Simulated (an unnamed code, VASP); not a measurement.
Two plane-wave programs on Te2Mo

```
Mo Te
1.0
     3.50500    0.00000    0.00000
    -1.75250    3.03542    0.00000
     0.00000    0.00000   32.00000
Mo Te
1 2
Cartesian
  0.0000 0.0000 16.0000
  0.0000 2.0236 17.9110
  0.0000 2.0236 14.0890
```

Alike in both runs: task single point; functional PBE; dispersion D3(BJ); k mesh 9 × 9 × 1; occupations gaussian, width 0.02 eV; no spin polarisation.

|  | VASP | unnamed code |
| --- | --- | --- |
| version | VASP 6.6.1 | unnamed code |
| potentials or method | VASP PAW PBE potentials, release 64 (Mo_sv, Te), cutoff 400 eV | scalar-relativistic, plane waves, PAW |
| valence electrons in the cell | 26 | 46 |

VASP gave:

- gap on the k mesh at the Fermi level (eV): 1.06
- least direct gap on the mesh (eV): 1.26
- rms of the force components (eV/Å): 0.531

Which values does the unnamed code return?

gap on the k mesh at the Fermi level (eV): 1.06; least direct gap on the mesh (eV): 1.26; rms of the force components (eV/Å): 0.535.

Atom by atom the forces differ by 0.005 eV/Å (rms over components). VASP's potentials hold 26 valence electrons a cell and the unnamed code's 46, so a difference there can come from the potentials and not from the codes.

Neither program's run includes spin-orbit coupling.

How long it took:

|  | VASP | unnamed code |
| --- | --- | --- |
| wall time | not given | 11 s |
| run on | 1 core | 1 thread |
| processor | Intel Xeon 8259CL | Arm Neoverse V2 |
| launch command | `mpirun -np 1 vasp_std > vasp.out` | `dft run input.yaml --threads 1 --pin off --max-ram 3072MiB --backend cpu --events-out ev --progress --plain --runs-dir out` |

Each time is that of a single run on a shared host, so it is rough. A run may also have computed things that aren't shown. The unnamed code was a development build. These times show the scale of the cost.
